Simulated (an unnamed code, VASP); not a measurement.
## Ca in VASP and in the unnamed code

```xyz
8
Lattice="3.9576 0.0000 0.0000 -1.9788 3.4273 0.0000 0.0000 0.0000 40.5215" Properties=species:S:1:pos:R:3 pbc="T T T"
Ca    0.0000    2.2849    9.0000
Ca    0.0000    0.0000   12.2174
Ca    1.9788    1.1424   15.4347
Ca    0.0000    0.0000   18.6521
Ca    0.0000    2.2849   21.7813
Ca    0.0000    0.0000   24.9112
Ca    1.9788    1.1424   28.0130
Ca    0.0000    0.0000   31.0487
```

Alike in both runs: task single point; functional PBEsol; k mesh 15 × 15 × 1; occupations gaussian, width 0.1 eV; no spin polarisation.

|  | VASP | unnamed code |
| --- | --- | --- |
| version | VASP 6.6.1 | unnamed code |
| potentials or method | VASP PAW PBE potentials, release 64 (Ca_sv) | scalar-relativistic, plane waves, PAW |
| plane-wave cutoff (eV) | 520 | 420 |
| valence electrons in the cell | 80 | 80 |

```csv
,VASP,unnamed code,unnamed code less VASP
gap on the k mesh at the Fermi level (eV),none,none,-
rms of the force components (eV/Å),0.039,0.040,+0.0005
"work function, face that differs most (eV)",2.88,2.88,+0.004
```

VASP's potentials were made for PBE, not for PBEsol. Atom by atom the forces differ by 0.001 eV/Å (rms over components). A gap of «none» marks a metal or a gap that the smearing closes. The unnamed code's warnings: xc potential rough in thin density.

How long it took:

|  | VASP | unnamed code |
| --- | --- | --- |
| wall time | not given | 6.3 min |
| run on | 1 core | 1 thread |
| processor | Intel Xeon Platinum 8488C (Sapphire Rapids) | Arm Neoverse N1 |
| launch command | `mpirun -np 1 vasp_std > vasp.out` | `dft run input.yaml --threads 1 --pin off --max-ram 2211MiB --backend cpu --events-out ev --progress --plain --runs-dir out` |

Each time is that of a single run on a host shared with other jobs, which can slow it. A time includes anything else that the run computed. The unnamed code was a development build. These times show the scale of the cost.
